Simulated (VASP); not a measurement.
# Nb (Im-3m) in VASP: further runs

Runs on Nb. Level: LDA. Tasks: single point, relaxation of cell and atoms.

Program: VASP 6.6.1. These are calculated values, not measurements. Logs are shortened: lines on timing, memory, paths and dates and some standing lists are left out, and cuts for length are marked.

**1. The cell of the first run**

The structure is cubic, space group Im-3m (No. 229). Conventional cell: a = 3.250 Å, b = 3.250 Å, c = 3.250 Å, α = 90.00°, β = 90.00°, γ = 90.00°. Within 3.7 Å of Nb (site symmetry m-3m) lie 14 Nb at 2.81 to 3.25 Å.

**2. Single point, LDA**

The input, INCAR:

```
  ALGO = Normal
  EDIFF = 1E-6
  ENCUT = 500
  GGA = CA
  GGA_COMPAT = False
  ISIF = 2
  ISMEAR = -1
  LASPH = True
  LCHARG = False
  LREAL = False
  LWAVE = False
  NBANDS = 12
  NELM = 120
  PREC = Accurate
  SIGMA = 0.15
```

The input, KPOINTS:

```
k-points
0
Gamma
  16 16 16
```

The input, POSCAR:

```
Nb
1.0
   -1.6248892030      1.6248892030      1.6248892030
    1.6248892030     -1.6248892030      1.6248892030
    1.6248892030      1.6248892030     -1.6248892030
Nb
1
Direct
    0.0000000000      0.0000000000      0.0000000000
```

Potentials or basis: VASP PAW LDA potentials, release 64 (Nb_sv).

The run is started by

```bash
$ cat potpaw_LDA.64/Nb_sv/POTCAR > POTCAR
$ mpirun -np 1 vasp_std > vasp.out
```

OUTCAR:

```text
EDIFF = 1E-6
   ENCUT = 500
   GGA = CA
   ISIF = 2
   ISMEAR = -1
   LASPH = True
   LREAL = False
   NELM = 120
   PREC = Accurate

 ion  position               nearest neighbor table
   1  0.000  0.000  0.000-

  LATTYP: Found a body centered cubic cell.
 ALAT       =     3.2497784060

  Lattice vectors:

 A1 = (  -1.6248892030,   1.6248892030,   1.6248892030)
 A2 = (   1.6248892030,  -1.6248892030,   1.6248892030)
 A3 = (   1.6248892030,   1.6248892030,  -1.6248892030)

Analysis of symmetry for initial positions (statically):
=====================================================================
 Subroutine PRICEL returns:
 Original cell was already a primitive cell.

 Routine SETGRP: Setting up the symmetry group for a
 body centered cubic supercell.

 Subroutine GETGRP returns: Found 48 space group operations
 (whereof 48 operations were pure point group operations)
 out of a pool of 48 trial point group operations.

The static configuration has the point symmetry O_h .

Analysis of symmetry for dynamics (positions and initial velocities):
=====================================================================
 Subroutine PRICEL returns:
 Original cell was already a primitive cell.

 Routine SETGRP: Setting up the symmetry group for a
 body centered cubic supercell.

 Subroutine GETGRP returns: Found 48 space group operations
 (whereof 48 operations were pure point group operations)
 out of a pool of 48 trial point group operations.

The dynamic configuration has the point symmetry O_h .

 Subroutine INISYM returns: Found 48 space group operations
 (whereof 48 operations are pure point group operations),
 and found     1 'primitive' translations

----------------------------------------------------------------------------------------

                                     Primitive cell

  volume of cell :      17.1606

  direct lattice vectors                    reciprocal lattice vectors
    -1.624889203  1.624889203  1.624889203     0.000000000  0.307713288  0.307713288
     1.624889203 -1.624889203  1.624889203     0.307713288  0.000000000  0.307713288
     1.624889203  1.624889203 -1.624889203     0.307713288  0.307713288  0.000000000

  length of vectors
     2.814390656  2.814390656  2.814390656     0.435172306  0.435172306  0.435172306

[... 81 lines left out ...]
   NSW    =      0    number of steps for IOM
   IBRION =     -1    ionic relax: 0-MD 1-quasi-New 2-CG
   NFREE  =      0    steps in history (QN), initial steepest desc. (CG)
   ISIF   =      2    stress and relaxation
   ISYM   =      2    0-nonsym 1-usesym 2-fastsym
   POTIM  = 0.5000    time-step for ionic-motion
   TEBEG  =    0.0;   TEEND  =   0.0 temperature during run
   PSTRESS=    0.0 pullay stress
   NELECT =      13.0000    total number of electrons
   NUPDOWN=      -1.0000    fix difference up-down
   EMIN   =  10.00;   EMAX   =-10.00  energy-range for DOS
   EFERMI =   0.00;   METHOD = LEGACY
   ISMEAR =    -1;   SIGMA  =   0.15  broadening in eV -4-tet -1-fermi 0-gaus
   EFERMI_NEDOS =   21; number of points for ismear=-14 and -15
   IALGO  =     38    algorithm
   IMIX   =      4    mixing-type and parameters
     AMIX     =   0.40;   BMIX     =  1.00
     AMIX_MAG =   1.60;   BMIX_MAG =  1.00
  volume/ion in A,a.u.               =      17.16       115.81
  Fermi-wavevector in a.u.,A,eV,Ry     =   1.492378  2.820186 30.302792  2.227192
  Thomas-Fermi vector in A             =   2.604914
   LORBIT       =      0    0 simple, 1 ext, 2 COOP (PROOUT), +10 PAW based schemes
   GGA     = CA    functional components
   LHFCALC =     F    Hartree Fock is set to
   AEXX    =    0.0000 exact exchange contribution
   IVDW    =     0    specifies the selected vdW correction
   LEPSILON=     F    determine dielectric tensor
   LRPA    =     F    only Hartree local field effects (RPA)
 non-spin polarized calculation
  energy-cutoff  :      500.00
  volume of cell :       17.16
 maximum number of plane-waves:       466
 NGX is ok and might be reduce to    24

 number of electron      13.0000001 magnetization

 Free energy of the ion-electron system (eV)
  ---------------------------------------------------
  ext. energy  EPLUGINS =         0.00000000
  ---------------------------------------------------
  free energy    TOTEN  =       -11.30792983 eV

  energy without entropy =      -11.21296859  energy(sigma->0) =      -11.26044921

 E-fermi :  11.7199     XC(G=0): -12.9652

 val. band max:       11.7037159380   @ k =  -0.1250   0.1875   0.0625
 cond. band min:      11.7319015063   @ k =  -0.2500   0.3750   0.1250
 fundamental gap:      0.0281855684
 Fermi energy:        11.7199066706

 k-point     1 :       0.0000    0.0000    0.0000
  band No.  band energies     occupation
      1     -42.3244      2.00000
      2     -17.6595      2.00000
      3     -17.6595      2.00000
      4     -17.6595      2.00000
      5       5.6790      2.00000
      6      12.0089      0.25424
      7      12.0089      0.25424
      8      12.0089      0.25424
      9      15.0750      0.00000
     10      15.0750      0.00000
     11      26.0517      0.00000
     12      26.0517      0.00000
[... 331 lines left out ...]
 k-point    24 :       0.2500    0.1875    0.0000
  band No.  band energies     occupation
      1     -42.0552      2.00000
      2     -18.9161      2.00000
      3     -18.1786      2.00000
      4     -17.7995      2.00000
      5       8.8732      2.00000
      6      10.2801      1.99986
      7      11.2892      1.89283
      8      14.4790      0.00000
      9      15.9292      0.00000
     10      17.9806      0.00000
     11      25.2147      0.00000
     12      26.9411      0.00000

 [... further k-points ...]

------------------------ aborting loop because EDIFF is reached ----------------------------------------

  FORCE on cell =-STRESS in cart. coord.  units (eV):
  Direction    XX          YY          ZZ          XY          YZ          ZX
  --------------------------------------------------------------------------------------
  -------------------------------------------------------------------------------------
  Total       -0.0235247     -0.0235247     -0.0235247     -0.0000000     -0.0000000     -0.0000000
  in kB       -2.1963571     -2.1963571     -2.1963571     -0.0000000     -0.0000000     -0.0000000
  external PRESSURE =      -2.1963571 kB  Pullay stress =       0.0000000 kB

 VOLUME and BASIS-vectors are now :
 -----------------------------------------------------------------------------
  energy-cutoff  :      500.00
  volume of cell :       17.16
      direct lattice vectors                 reciprocal lattice vectors
    -1.624889203  1.624889203  1.624889203     0.000000000  0.307713288  0.307713288
     1.624889203 -1.624889203  1.624889203     0.307713288  0.000000000  0.307713288
     1.624889203  1.624889203 -1.624889203     0.307713288  0.307713288  0.000000000

 POSITION                                       TOTAL-FORCE (eV/Angst)
 -----------------------------------------------------------------------------------
      0.00000      0.00000      0.00000         0.000000      0.000000     -0.000000
 -----------------------------------------------------------------------------------
    total drift:                               -0.000000      0.000000      0.000000

  FREE ENERGIE OF THE ION-ELECTRON SYSTEM (eV)
  ---------------------------------------------------
  free  energy   TOTEN  =       -11.3079298267 eV

  energy  without entropy=      -11.2129685916  energy(sigma->0) =      -11.26044921
```

Run time: 18 s. Hardware: 1 thread of Intel Xeon 8481C, shared host; peak memory 0.15 GiB.

What came out:

| Property | Result |
| --- | --- |
| Free energy | -11.3079 eV |
| Pressure | -0.2 GPa |
| Band gap on the k mesh | zero (an odd number of electrons rules out a gap without spin polarisation) |

**3. Relaxation of cell and atoms, LDA**

This run uses another cell than the first one, of 17.12 Å³/atom.

The input, INCAR:

```
SYSTEM = Nb
PREC = Accurate ; ENCUT = 500
EDIFF = 1E-7 ; ISMEAR = -1
SIGMA = 0.15 ; LREAL = .FALSE.
LASPH = .TRUE. ; NELM = 120
ALGO = Normal ; ISIF = 3
LWAVE = .FALSE. ; LCHARG = .FALSE.
IBRION = 2 ; NSW = 80
EDIFFG = -0.001 ; GGA_COMPAT = .FALSE.
NELMIN = 4
```

The input, KPOINTS:

```
Automatic mesh
0
G
  16 16 16
  0 0 0
```

The input, POSCAR:

```
Nb
1.0
   -1.6234717769      1.6234717769      1.6234717769
    1.6234717769     -1.6234717769      1.6234717769
    1.6234717769      1.6234717769     -1.6234717769
Nb
1
Direct
    0.0000000000      0.0000000000      0.0000000000
```

Potentials or basis: VASP PAW LDA potentials, release 64 (Nb_sv).

The run is started by

```bash
$ cat potpaw_LDA.64/Nb_sv/POTCAR > POTCAR
$ mpirun -np 1 vasp_std > vasp.out
```

Wall time 94 s (1 thread of Intel Xeon 8481C, shared host); peak memory 0.15 GiB.

It converged, with:

```
Free energy                           : -11.3079 eV
Relaxed volume                        : 17.14 Å³/atom
Relaxed cell                          : a = 2.813 Å, b = 2.813 Å, c = 2.813 Å, α = 109.47°, β = 109.47°, γ = 109.47°
Space group after relaxing (to 0.1 Å) : Im-3m (No. 229)
Energy gained by relaxing             : 0.0 meV/atom
Ionic steps                           : 3
Pressure after relaxing               : 0.0 GPa
Band gap on the k mesh                : zero (an odd number of electrons rules out a gap without spin polarisation)
```

Final structure:
```xyz
1
Lattice="-1.6243 1.6243 1.6243 1.6243 -1.6243 1.6243 1.6243 1.6243 -1.6243" Properties=species:S:1:pos:R:3 pbc="T T T"
Nb    0.0000    0.0000    0.0000
```

Levels at points of the mesh, in eV from the Fermi level:
```
           k point  band 4  band 5  band 6  band 7  band 8  band 9
(0.00, 0.00, 0.00)  -29.38   -6.04    0.29    0.29    0.29    3.36
(0.50, 0.00, 0.00)  -29.39   -3.98   -1.87    2.56    3.42    4.14
(0.50, 0.50, 0.50)  -30.47   -4.07   -4.07    5.93    5.93    5.93
```

The gap in the log of VASP goes by the Fermi energy; the results here count the filled bands.